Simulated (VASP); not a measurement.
# TaH4 (I4/mmm) in VASP: a series of runs

Runs on TaH4. Level: PBE. Tasks: single point.

All numbers are computed with VASP 6.6.1; they aren't measurements. Logs are shortened: lines on timing, memory, paths and dates and some standing lists are left out, and cuts for length are marked.

## 1. The cell of the first run

It takes space group I4/mmm (No. 139, tetragonal). Conventional cell: a = 3.604 Å, b = 3.604 Å, c = 5.536 Å, α = 90.00°, β = 90.00°, γ = 90.00°. Within 2.4 Å of Ta (site symmetry 4/mmm) lie 6 H at 1.80 to 1.88 Å. H (site symmetry 4mm) has 5 H at 1.77 to 2.01 Å and 1 Ta at 1.88 Å within 2.3 Å. Within 2.4 Å of H (site symmetry mmm) lie 2 Ta at 1.80 Å and 4 H at 2.01 Å.

The cell was generated, and may not be a known phase.

## 2. Single point, PBE

INCAR

```
SYSTEM = TaH4
  ALGO = Normal
  EDIFF = 1E-6
  ENCUT = 500
  GGA = PE
  GGA_COMPAT = .False.
  ISIF = 2
  ISMEAR = 0
  LASPH = .True.
  LCHARG = .False.
  LREAL = .False.
  LWAVE = .False.
  NBANDS = 16
  NELM = 120
  PREC = Accurate
  SIGMA = 0.15
```

KPOINTS

```
k-points
0
Gamma
  5 5 5
  0 0 0
```

POSCAR

```
TaH4
1.0
   -1.8021907858      1.8021907858      2.7678075950
    1.8021907858     -1.8021907858      2.7678075950
    1.8021907858      1.8021907858     -2.7678075950
Ta H
1 4
Direct
    0.0000000000      0.0000000000      0.0000000000
    0.3404583146      0.3404583146      0.0000000000
    0.6595416854      0.6595416854      0.0000000000
    0.5000000000      0.0000000000      0.5000000000
    0.0000000000      0.5000000000      0.5000000000
```

Potentials or basis: VASP PAW PBE potentials, release 64 (Ta_pv, H).

Started as:

```sh
> cat potpaw_PBE.64/Ta_pv/POTCAR potpaw_PBE.64/H/POTCAR > POTCAR
> mpirun -np 1 vasp_std > vasp.out
```

OUTCAR:

```text
SYSTEM = TaH4
   EDIFF = 1E-6
   ENCUT = 500
   GGA = PE
   ISIF = 2
   ISMEAR = 0
   LASPH = .True.
   LREAL = .False.
   NELM = 120
   PREC = Accurate

 ion  position               nearest neighbor table
   1  0.000  0.000  0.000-   4 1.80   5 1.80   5 1.80   4 1.80   2 1.88   3 1.88
   2  0.340  0.340  0.000-   1 1.88
   3  0.660  0.660  0.000-   1 1.88
   4  0.500  0.000  0.500-   1 1.80   1 1.80
   5  0.000  0.500  0.500-   1 1.80   1 1.80

  LATTYP: Found a body centered tetragonal cell.
 ALAT       =     3.6043815716
 C/A-ratio  =     1.5358016570

  Lattice vectors:

 A1 = (  -1.8021907858,   1.8021907858,   2.7678075950)
 A2 = (   1.8021907858,  -1.8021907858,   2.7678075950)
 A3 = (   1.8021907858,   1.8021907858,  -2.7678075950)

Analysis of symmetry for initial positions (statically):
=====================================================================
 Subroutine PRICEL returns:
 Original cell was already a primitive cell.

 Routine SETGRP: Setting up the symmetry group for a
 body centered tetragonal supercell.

 Subroutine GETGRP returns: Found 16 space group operations
 (whereof 16 operations were pure point group operations)
 out of a pool of 16 trial point group operations.

The static configuration has the point symmetry D_4h.

Analysis of symmetry for dynamics (positions and initial velocities):
=====================================================================
 Subroutine PRICEL returns:
 Original cell was already a primitive cell.

 Routine SETGRP: Setting up the symmetry group for a
 body centered tetragonal supercell.

 Subroutine GETGRP returns: Found 16 space group operations
 (whereof 16 operations were pure point group operations)
 out of a pool of 16 trial point group operations.

The dynamic configuration has the point symmetry D_4h.

 Subroutine INISYM returns: Found 16 space group operations
 (whereof 16 operations are pure point group operations),
 and found     1 'primitive' translations

----------------------------------------------------------------------------------------

                                     Primitive cell

  volume of cell :      35.9582

[... 86 lines left out ...]
   NELM   =    120;   NELMIN=  2; NELMDL= -5     # of ELM steps
   EDIFF  = 0.1E-05   stopping-criterion for ELM
   LREAL  =      F    real-space projection
   EDIFFG = 0.1E-04   stopping-criterion for IOM
   NSW    =      0    number of steps for IOM
   IBRION =     -1    ionic relax: 0-MD 1-quasi-New 2-CG
   NFREE  =      0    steps in history (QN), initial steepest desc. (CG)
   ISIF   =      2    stress and relaxation
   ISYM   =      2    0-nonsym 1-usesym 2-fastsym
   POTIM  = 0.5000    time-step for ionic-motion
   TEBEG  =    0.0;   TEEND  =   0.0 temperature during run
   PSTRESS=    0.0 pullay stress
   NELECT =      15.0000    total number of electrons
   NUPDOWN=      -1.0000    fix difference up-down
   EMIN   =  10.00;   EMAX   =-10.00  energy-range for DOS
   EFERMI =   0.00;   METHOD = LEGACY
   ISMEAR =     0;   SIGMA  =   0.15  broadening in eV -4-tet -1-fermi 0-gaus
   EFERMI_NEDOS =   21; number of points for ismear=-14 and -15
   IALGO  =     38    algorithm
   IMIX   =      4    mixing-type and parameters
     AMIX     =   0.40;   BMIX     =  1.00
     AMIX_MAG =   1.60;   BMIX_MAG =  1.00
  volume/ion in A,a.u.               =       7.19        48.53
  Fermi-wavevector in a.u.,A,eV,Ry     =   1.223224  2.311559 20.358095  1.496278
  Thomas-Fermi vector in A             =   2.358343
   LORBIT       =      0    0 simple, 1 ext, 2 COOP (PROOUT), +10 PAW based schemes
   GGA     = PE    functional components
   LHFCALC =     F    Hartree Fock is set to
   AEXX    =    0.0000 exact exchange contribution
   IVDW    =     0    specifies the selected vdW correction
   LEPSILON=     F    determine dielectric tensor
   LRPA    =     F    only Hartree local field effects (RPA)
 non-spin polarized calculation
 Gauss-broadening in eV      SIGMA  =   0.15
  energy-cutoff  :      500.00
  volume of cell :       35.96
 maximum number of plane-waves:       922
   NGX = 13   NGY = 13   NGZ = 13

 number of electron      14.9999995 magnetization

 Free energy of the ion-electron system (eV)
  ---------------------------------------------------
  ext. energy  EPLUGINS =         0.00000000
  ---------------------------------------------------
  free energy    TOTEN  =       -22.53661248 eV

  energy without entropy =      -22.52281395  energy(sigma->0) =      -22.52971321

 E-fermi :   3.2093     XC(G=0): -10.8865

 val. band max:        3.1686952780   @ k =  -0.2000   0.4000   0.2000
 cond. band min:       3.2712432158   @ k =   0.2000   0.0000  -0.0000
 fundamental gap:      0.1025479377
 Fermi energy:         3.2092956713

 k-point     1 :       0.0000    0.0000    0.0000
  band No.  band energies     occupation
      1     -32.1959      2.00000
      2     -32.1959      2.00000
      3     -32.0139      2.00000
      4      -7.6117      2.00000
      5      -2.6548      2.00000
      6       0.2117      2.00000
[... 319 lines left out ...]
      3     -32.0986      2.00000
      4      -5.5916      2.00000
      5      -3.5248      2.00000
      6      -1.2499      2.00000
[... 8 lines left out ...]
     15      15.0721      0.00000
     16      15.9344      0.00000

------------------------ aborting loop because EDIFF is reached ----------------------------------------

  FORCE on cell =-STRESS in cart. coord.  units (eV):
  Direction    XX          YY          ZZ          XY          YZ          ZX
  --------------------------------------------------------------------------------------
  -------------------------------------------------------------------------------------
  Total       -0.0177753     -0.0177753     -0.0928653      0.0000000      0.0000000      0.0000000
  in kB       -0.7920101     -0.7920101     -4.1377729      0.0000000      0.0000000      0.0000000
  external PRESSURE =      -1.9072644 kB  Pullay stress =       0.0000000 kB

 VOLUME and BASIS-vectors are now :
 -----------------------------------------------------------------------------
  energy-cutoff  :      500.00
  volume of cell :       35.96
      direct lattice vectors                 reciprocal lattice vectors
    -1.802190786  1.802190786  2.767807595     0.000000000  0.277440105  0.180648395
     1.802190786 -1.802190786  2.767807595     0.277440105  0.000000000  0.180648395
     1.802190786  1.802190786 -2.767807595     0.277440105  0.277440105  0.000000000

 POSITION                                       TOTAL-FORCE (eV/Angst)
 -----------------------------------------------------------------------------------
      0.00000      0.00000      0.00000        -0.000000     -0.000000      0.000000
      0.00000      0.00000      1.88465        -0.000000     -0.000000     -0.004436
      0.00000      0.00000      3.65097         0.000000      0.000000      0.004436
      0.00000      1.80219      0.00000        -0.000000     -0.000000      0.000000
      1.80219      0.00000      0.00000        -0.000000     -0.000000     -0.000000
 -----------------------------------------------------------------------------------
    total drift:                                0.000000      0.000000      0.000000

  FREE ENERGIE OF THE ION-ELECTRON SYSTEM (eV)
  ---------------------------------------------------
  free  energy   TOTEN  =       -22.5366124753 eV

  energy  without entropy=      -22.5228139458  energy(sigma->0) =      -22.52971321
```

stdout:

```text
POSCAR found type information on POSCAR TaH
 POSCAR found :  2 types and       5 ions
 scaLAPACK will be used
 LDA part: xc-table for (Slater+PW92), standard interpolation
 POSCAR, INCAR and KPOINTS ok, starting setup
 FFT: planning ... GRIDC
 FFT: planning ... GRID_SOFT
 FFT: planning ... GRID
 WAVECAR not read
 entering main loop
```

It took 19 s on 1 thread of Intel Xeon (Emerald Rapids), shared host; peak memory 0.16 GiB.

Results:

| Property | Result |
| --- | --- |
| Free energy | -22.5366 eV |
| Pressure | -0.2 GPa |
| Largest force | 0.004 eV/Å |
| Band gap on the k mesh | zero (an odd number of electrons rules out a gap without spin polarisation) |

Forces on the atoms (eV/Å):
```
Ta   0.000  0.000  0.000
H    0.000  0.000 -0.004
H    0.000  0.000  0.004
H    0.000  0.000  0.000
H    0.000  0.000  0.000
```

Stress tensor (GPa, compression positive):
```
-0.08  0.00  0.00
 0.00 -0.08  0.00
 0.00  0.00 -0.41
```

Caveat: the k points lie up to 0.42 Å⁻¹ apart, too coarse for converged energies and pressures of a metal; spin-orbit coupling is left out, which moves the levels of the heavy elements; an odd number of electrons without spin polarisation forces a metal; a magnetic or distorted state may lie lower.

(Part 1 of 2 ends here.)

The gap in the log of VASP goes by the Fermi energy; the results here count the filled bands.